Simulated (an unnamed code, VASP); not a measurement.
**Two plane-wave programs on Zn**

The input INCAR:

```
PREC     = Accurate       # precision mode
ENCUT    = 600            # plane-wave cutoff, eV
EDIFF    = 1E-7           # SCF threshold, eV
ISMEAR   = -1             # smearing method
SIGMA    = 0.05           # smearing width, eV
LREAL    = False          # projectors in reciprocal space
LASPH    = True           # aspherical terms in the spheres
NELM     = 60             # most SCF steps
ALGO     = Normal         # electronic algorithm
ISIF     = 3              # what is computed and relaxed
LWAVE    = False          # write WAVECAR
LCHARG   = False          # write CHGCAR
GGA      = RP             # functional
IVDW     = 12             # dispersion correction
IBRION   = 2              # ionic algorithm
NSW      = 60             # ionic steps
EDIFFG   = -0.01          # ionic threshold
```

The input KPOINTS:

```
regular mesh
0
Gamma
  12 12 12
```

POSCAR

```
Zn
1.0
    0.0000000000      1.9647760000      1.9647760000
    1.9647760000      0.0000000000      1.9647760000
    1.9647760000      1.9647760000      0.0000000000
Zn
1
Direct
    0.0000000000      0.0000000000      0.0000000000
```

File input.yaml:

```yaml
crystal:
  lattice:
    - [0.0, 1.964776, 1.964776]
    - [1.964776, 0.0, 1.964776]
    - [1.964776, 1.964776, 0.0]
  atoms:
    - { symbol: Zn, position: [0.0, 0.0, 0.0] }
hamiltonian:
  xc: rpbe
  pseudopotentials: { kind: paw }
  dispersion: d3bj
kpoints:
  mp_grid: { grid: [12, 12, 12] }
scf:
  occupations: { method: fermi_dirac, width: 0.05 }
output:
  forces: true
  stress: true
  eigenvalues: true
relax:
  f_tol: 0.01
  max_steps: 40
  cell: { stress_tol: 0.05 }
```

Alike in both runs: task relaxation of cell and atoms; functional RPBE; dispersion D3(BJ); k mesh 12 × 12 × 12; occupations fermi-dirac, width 0.05 eV; no spin polarisation.

|  | VASP | unnamed code |
| --- | --- | --- |
| version | VASP 6.6.1 | unnamed code |
| potentials or method | VASP PAW PBE potentials, release 64 (Zn) | unnamed-code PAW |
| plane-wave cutoff (eV) | 600 | 420 |
| valence electrons in the cell | 12 | 12 |

```tsv
	VASP	unnamed code	unnamed code less VASP
gap on the k mesh at the Fermi level, each at its own relaxed structure (eV)	none	none	-
relaxed volume (Å³/atom)	12.08	12.03	-0.051
relaxed cell length with the largest relative difference (Å)	2.576	2.572	-0.0036
```

VASP's potentials were made for PBE, not for RPBE. A gap of «none» marks a metal or a gap that the smearing closes.

Noted on VASP's run: the volume moved by over 15 %. Noted on the unnamed code's run: the volume moved by over 15 %; the plane-wave basis is chosen anew once the cell has moved, so the energies of steps on either side of that aren't comparable.

Cost of the runs:

|  | VASP | unnamed code |
| --- | --- | --- |
| wall time | not given | 4.5 s |
| run on | 1 core | 2 threads |
| processor | Intel Xeon 8259CL | Arm Neoverse V1 |
| launch command | `mpirun -np 1 vasp_std > vasp.out` | `dft run input.yaml --threads 2 --pin off --max-ram 5632MiB --backend cpu --events-out ev --progress --plain --runs-dir out` |

Each run was timed once on a host shared with other jobs, which can slow it. The unnamed code's time covers its whole relaxation, of 8 steps. The unnamed code was a development build.
